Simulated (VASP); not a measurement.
# Bi (C2/m) in VASP: a series of runs

Runs on Bi. Level: r2SCAN. Tasks: single point.

Program: VASP 6.6.1. These are calculated values, not measurements. Logs are shortened: lines on timing, memory, paths and dates and some standing lists are left out, and cuts for length are marked.

**1. The cell of the first run**

Symmetry: C2/m, No. 12, monoclinic system. The conventional cell has a = 6.051 Å, b = 5.472 Å, c = 3.094 Å, α = 90.00°, β = 106.48°, γ = 90.00°. Within 4.1 Å of Bi (site symmetry m) lie 14 Bi at 2.95 to 4.08 Å.

**2. Single point, r2SCAN**

Contents of POSCAR:

```
Bi
1.0
    3.0233118451     -2.7359161544      0.1149317925
    3.0233118451      2.7359161544      0.1149317925
   -0.9895773376      0.0000000000      2.9311851648
Bi
2
Direct
    0.7476837630      0.7476837630      0.7959167890
    0.2523162370      0.2523162370      0.2040832110
```

Contents of INCAR.step1:

```
SYSTEM = Bi
  PREC = Accurate
  ENCUT = 520
  ISMEAR = -1
  SIGMA = 0.05
  LREAL = .FALSE.
  LASPH = .TRUE.
  NELM = 80
  NBANDS = 22
  GGA = PE
  ALGO = Normal
  EDIFF = 1E-4
  LWAVE = .TRUE.
  LCHARG = .FALSE.
```

Contents of INCAR.step2:

```
SYSTEM = Bi
  PREC = Accurate
  ENCUT = 520
  EDIFF = 1E-7
  ISMEAR = -1
  SIGMA = 0.05
  LREAL = .FALSE.
  LASPH = .TRUE.
  NELM = 80
  ALGO = Normal
  ISIF = 2
  LWAVE = .FALSE.
  LCHARG = .TRUE.
  METAGGA = R2SCAN
  LMIXTAU = .TRUE.
  LELF = .TRUE.
  LVHAR = .TRUE.
  NBANDS = 22
  ISTART = 1
```

Contents of KPOINTS:

```
Automatic mesh
0
G
  6 6 9
  0 0 0
```

Potentials or basis: VASP PAW PBE potentials, release 64 (Bi_d).

Started as:

```console
$ cat potpaw_PBE.64/Bi_d/POTCAR > POTCAR
$ cp INCAR.step1 INCAR
$ mpirun -np 1 vasp_std > vasp.out
$ cp INCAR.step2 INCAR
$ mpirun -np 1 vasp_std > vasp.out
```

OUTCAR:

```text
SYSTEM = Bi
   PREC = Accurate
   ENCUT = 520
   EDIFF = 1E-7
   ISMEAR = -1
   LREAL = .FALSE.
   LASPH = .TRUE.
   NELM = 80
   ISIF = 2
   METAGGA = R2SCAN
   ISTART = 1

 ion  position               nearest neighbor table
   1  0.748  0.748  0.796-   2 2.95   2 3.01   2 3.01   2 3.04   2 3.30   2 3.30   2 3.57
   2  0.252  0.252  0.204-   1 2.95   1 3.01   1 3.01   1 3.04   1 3.30   1 3.30   1 3.57

  LATTYP: Found a base centered monoclinic cell.
 ALAT       =     6.0509912674
 B/A-ratio  =     0.9042869287
 C/A-ratio  =     0.5112750767
 COS(beta)  =    -0.2836435183

  Lattice vectors:

 A1 = (   3.0233118451,  -2.7359161544,   0.1149317925)
 A2 = (   3.0233118451,   2.7359161544,   0.1149317925)
 A3 = (  -0.9895773376,   0.0000000000,   2.9311851648)

Analysis of symmetry for initial positions (statically):
=====================================================================
 Subroutine PRICEL returns:
 Original cell was already a primitive cell.

 Routine SETGRP: Setting up the symmetry group for a
 base centered monoclinic supercell.

 Subroutine GETGRP returns: Found  4 space group operations
 (whereof  4 operations were pure point group operations)
 out of a pool of  4 trial point group operations.

The static configuration has the point symmetry C_2h.

Analysis of symmetry for dynamics (positions and initial velocities):
=====================================================================
 Subroutine PRICEL returns:
 Original cell was already a primitive cell.

 Routine SETGRP: Setting up the symmetry group for a
 base centered monoclinic supercell.

 Subroutine GETGRP returns: Found  4 space group operations
 (whereof  4 operations were pure point group operations)
 out of a pool of  4 trial point group operations.

The dynamic configuration has the point symmetry C_2h.

 Subroutine INISYM returns: Found  4 space group operations
 (whereof  4 operations are pure point group operations),
 and found     1 'primitive' translations

----------------------------------------------------------------------------------------

                                     Primitive cell

  volume of cell :      49.1131

  direct lattice vectors                    reciprocal lattice vectors
     3.023311845 -2.735916154  0.114931793     0.163285931 -0.182754139  0.055125844
     3.023311845  2.735916154  0.114931793     0.163285931  0.182754139  0.055125844
[... 79 lines left out ...]
   ISPIN  =      1    spin polarized calculation?
   LNONCOLLINEAR =      F non collinear calculations
   LSORBIT =      F    spin-orbit coupling
   LASPH  =      T    aspherical Exc in radial PAW
   ENCUT  =  520.0 eV  38.22 Ry    6.18 a.u.   7.58  7.58  5.75*2*pi/ulx,y,z
   NELM   =     80;   NELMIN=  2; NELMDL=  0     # of ELM steps
   EDIFF  = 0.1E-06   stopping-criterion for ELM
   LREAL  =      F    real-space projection
   EDIFFG = 0.1E-05   stopping-criterion for IOM
   NSW    =      0    number of steps for IOM
   IBRION =     -1    ionic relax: 0-MD 1-quasi-New 2-CG
   NFREE  =      0    steps in history (QN), initial steepest desc. (CG)
   ISIF   =      2    stress and relaxation
   ISYM   =      2    0-nonsym 1-usesym 2-fastsym
   POTIM  = 0.5000    time-step for ionic-motion
   TEBEG  =    0.0;   TEEND  =   0.0 temperature during run
   PSTRESS=    0.0 pullay stress
   NELECT =      30.0000    total number of electrons
   NUPDOWN=      -1.0000    fix difference up-down
   EMIN   =  10.00;   EMAX   =-10.00  energy-range for DOS
   EFERMI =   0.00;   METHOD = LEGACY
   ISMEAR =    -1;   SIGMA  =   0.05  broadening in eV -4-tet -1-fermi 0-gaus
   EFERMI_NEDOS =   21; number of points for ismear=-14 and -15
   IALGO  =     38    algorithm
   IMIX   =      4    mixing-type and parameters
     AMIX     =   0.40;   BMIX     =  1.00
     AMIX_MAG =   1.60;   BMIX_MAG =  1.00
  volume/ion in A,a.u.               =      24.56       165.72
  Fermi-wavevector in a.u.,A,eV,Ry     =   1.389044  2.624913 26.251688  1.929445
  Thomas-Fermi vector in A             =   2.513113
   LORBIT       =      0    0 simple, 1 ext, 2 COOP (PROOUT), +10 PAW based schemes
   METAGGA = R2SCAN    functional components
   LHFCALC =     F    Hartree Fock is set to
   AEXX    =    0.0000 exact exchange contribution
   IVDW    =     0    specifies the selected vdW correction
   LEPSILON=     F    determine dielectric tensor
   LRPA    =     F    only Hartree local field effects (RPA)
 non-spin polarized calculation
  energy-cutoff  :      520.00
  volume of cell :       49.11
 maximum number of plane-waves:      1339
   NGX = 15   NGY = 15   NGZ = 11

 number of electron      30.0000008 magnetization

 Free energy of the ion-electron system (eV)
  ---------------------------------------------------
  ext. energy  EPLUGINS =         0.00000000
  ---------------------------------------------------
  free energy    TOTEN  =      -115.53618128 eV

  energy without entropy =     -115.53247874  energy(sigma->0) =     -115.53433001

 E-fermi :  11.3093     XC(G=0): -12.3144

 val. band max:       11.3058226879   @ k =  -0.1667  -0.1667   0.2222
 cond. band min:      11.4335186444   @ k =   0.3333   0.0000   0.2222
 fundamental gap:      0.1276959565
 Fermi energy:        11.3092913270

 k-point     1 :       0.0000    0.0000    0.0000
  band No.  band energies     occupation
      1     -13.2066      2.00000
      2     -13.0677      2.00000
      3     -12.9648      2.00000
      4     -12.9526      2.00000
      5     -12.8249      2.00000
      6     -12.6450      2.00000
[... 589 lines left out ...]
     21      21.7193      0.00000
     22      22.3226      0.00000

 [... further k-points ...]

------------------------ aborting loop because EDIFF is reached ----------------------------------------

  FORCE on cell =-STRESS in cart. coord.  units (eV):
  Direction    XX          YY          ZZ          XY          YZ          ZX
  --------------------------------------------------------------------------------------
  -------------------------------------------------------------------------------------
  Total        9.2024429      9.2102267      9.2134529      0.0000000      0.0000000     -0.0027656
  in kB      300.2039769    300.4579025    300.5631491      0.0000000      0.0000000     -0.0902215
  external PRESSURE =     300.4083428 kB  Pullay stress =       0.0000000 kB

 VOLUME and BASIS-vectors are now :
 -----------------------------------------------------------------------------
  energy-cutoff  :      520.00
  volume of cell :       49.11
      direct lattice vectors                 reciprocal lattice vectors
     3.023311845 -2.735916154  0.114931793     0.163285931 -0.182754139  0.055125844
     3.023311845  2.735916154  0.114931793     0.163285931  0.182754139  0.055125844
    -0.989577338  0.000000000  2.931185165    -0.012804885  0.000000000  0.336835962

 POSITION                                       TOTAL-FORCE (eV/Angst)
 -----------------------------------------------------------------------------------
      3.73334      0.00000      2.50484        -0.001618      0.000000     -0.000524
      1.32371      0.00000      0.65620         0.001618      0.000000      0.000524
 -----------------------------------------------------------------------------------
    total drift:                               -0.000000     -0.000000     -0.000000

  FREE ENERGIE OF THE ION-ELECTRON SYSTEM (eV)
  ---------------------------------------------------
  free  energy   TOTEN  =      -115.5361812847 eV

  energy  without entropy=     -115.5324787362  energy(sigma->0) =     -115.53433001
```

OUTCAR.step1:

```text
SYSTEM = Bi
   PREC = Accurate
   ENCUT = 520
   ISMEAR = -1
   LREAL = .FALSE.
   LASPH = .TRUE.
[... 823 lines left out ...]
      3.73334      0.00000      2.50484        -0.040793      0.000000     -0.096854
      1.32371      0.00000      0.65620         0.040793      0.000000      0.096854
 -----------------------------------------------------------------------------------
    total drift:                               -0.000000     -0.000000     -0.000000

  FREE ENERGIE OF THE ION-ELECTRON SYSTEM (eV)
  ---------------------------------------------------
  free  energy   TOTEN  =        -6.3654603829 eV

  energy  without entropy=       -6.3612716015  energy(sigma->0) =       -6.36336599
```

It took 3.4 min on 1 thread of AMD EPYC 9R45 (Zen 5), shared host; peak memory 0.18 GiB.

What came out:

| Quantity | Value |
| --- | --- |
| Free energy | -115.5362 eV |
| Pressure | 30.0 GPa |
| Band gap on the k mesh | zero (bands 15 and 16 overlap by 6.02 eV) |

Caveat: the cell stands under pressure; the PAW data sets were made with another functional, which shifts forces and pressure a little; spin-orbit coupling is left out, which moves the levels of the heavy elements.

(Continued in part 2 of 3.)

The gap in the log of VASP goes by the Fermi energy; the results here count the filled bands.